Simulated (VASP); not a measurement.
Input of a VASP 6.6.1 run:

The input INCAR:

```
SYSTEM = GeCl5
ALGO     = Normal         ! electronic algorithm
EDIFF    = 1E-7           ! SCF threshold, eV
ENCUT    = 520            ! plane-wave cutoff, eV
GGA      = PE             ! functional
ISIF     = 2              ! what is computed and relaxed
ISMEAR   = 0              ! smearing method
LASPH    = .TRUE.         ! aspherical terms in the spheres
LCHARG   = .TRUE.         ! write CHGCAR
LELF     = .TRUE.         ! ELF
LREAL    = .FALSE.        ! projectors in reciprocal space
LVHAR    = .TRUE.       
LWAVE    = .FALSE.        ! write WAVECAR
NBANDS   = 34             ! bands
NELM     = 100            ! most SCF steps
PREC     = Accurate       ! precision mode
SIGMA    = 0.1            ! smearing width, eV
```

KPOINTS

```
k-points
0
G
  6 6 1
  0 0 0
```

Contents of POSCAR:

```
GeCl5
1.0
    3.6872367500      0.0000000000      0.0000000000
   -1.8436183800      3.1932407000      0.0000000000
    0.0000000000      0.0000000000     18.4505125400
Ge Cl
1 5
Direct
    0.0000000000      0.0000000000      0.0000000000
    0.6666666700      0.3333333300      0.1697627500
    0.0000000000      0.0000000000      0.3333671700
    0.6666666700      0.3333333300      0.5000000000
    0.0000000000      0.0000000000      0.6666328300
    0.6666666700      0.3333333300      0.8302372500
```

Potentials or basis: VASP PAW PBE potentials, release 64 (Ge_d, Cl).

Run with:

```bash
$ cat potpaw_PBE.64/Ge_d/POTCAR potpaw_PBE.64/Cl/POTCAR > POTCAR
$ mpirun -np 1 vasp_std > vasp.out
```

**Question.** Estimate the pressure.

**Answer.** -4.9 GPa.

**Question.** Estimate the band gap on the k mesh.

**Answer.** Zero (an odd number of electrons rules out a gap without spin polarisation).

**Question.** What does it give for the largest force?

**Answer.** 0.830 eV/Å.

Forces on the atoms (eV/Å):
```
Ge   0.000  0.000  0.000
Cl   0.000  0.000 -0.830
Cl   0.000  0.000  0.105
Cl   0.000  0.000  0.000
Cl   0.000  0.000 -0.105
Cl   0.000  0.000  0.830
```

Caveat: the cell stands under tension; an odd number of electrons without spin polarisation forces a metal; a magnetic or distorted state may lie lower.

Cost: the PBE single point behind this (6 atoms in its input) took 55 s of wall time on one MPI rank of Intel Xeon 6975P-C (Granite Rapids). The host was shared, so the time is rough.
